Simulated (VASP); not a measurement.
Wanted: the native input for a VASP 6.6.1 run.

```yaml
Task: single point
Functional: LDA
Potentials_or_basis: VASP PAW LDA potentials, release 64 (As)
Cutoff: 520 eV
k_mesh: 9 × 9 × 1
Occupations: gaussian, width 0.02 eV
Spin: no spin polarisation
Dipole_correction: yes
Further_INCAR_settings: ALGO = Normal; EDIFF = 1e-06; NBANDS = 12
```

The structure of As lies in POSCAR:

```
As
1.0
    3.4630000000      0.0000000000      0.0000000000
   -1.7315000000      2.9990459733      0.0000000000
    0.0000000000      0.0000000000     28.0000000000
As
2
Direct
    0.3333333333      0.6666666667      0.5264285714
    0.6666666667      0.3333333333      0.4735714286
```

The input as run:

INCAR

```
SYSTEM = As
ALGO = Normal ; DIPOL = 0.5 0.5 0.500
EDIFF = 1E-6 ; ENCUT = 520
GGA = CA ; IDIPOL = 3
ISIF = 2 ; ISMEAR = 0
LASPH = .TRUE. ; LCHARG = .FALSE.
LDIPOL = .TRUE. ; LREAL = .FALSE.
LWAVE = .FALSE. ; NBANDS = 12
NELM = 100 ; PREC = Accurate
SIGMA = 0.02
```

KPOINTS

```
k-points
0
G
  9 9 1
  0 0 0
```

Potentials or basis: VASP PAW LDA potentials, release 64 (As).

Command:

```bash
$ cat potpaw_LDA.64/As/POTCAR > POTCAR
$ mpirun -np 1 vasp_std > vasp.out
```

Results of the run:

```yaml
Largest_force: 1.026 eV/Å
Band_gap_on_the_k_mesh: 0.84 eV, indirect (least direct gap 2.04 eV)
```

It took 28 s on 1 thread of Intel(R) Xeon(R) 6975P-C (Granite Rapids), on a shared host, peak memory 0.3 GiB.
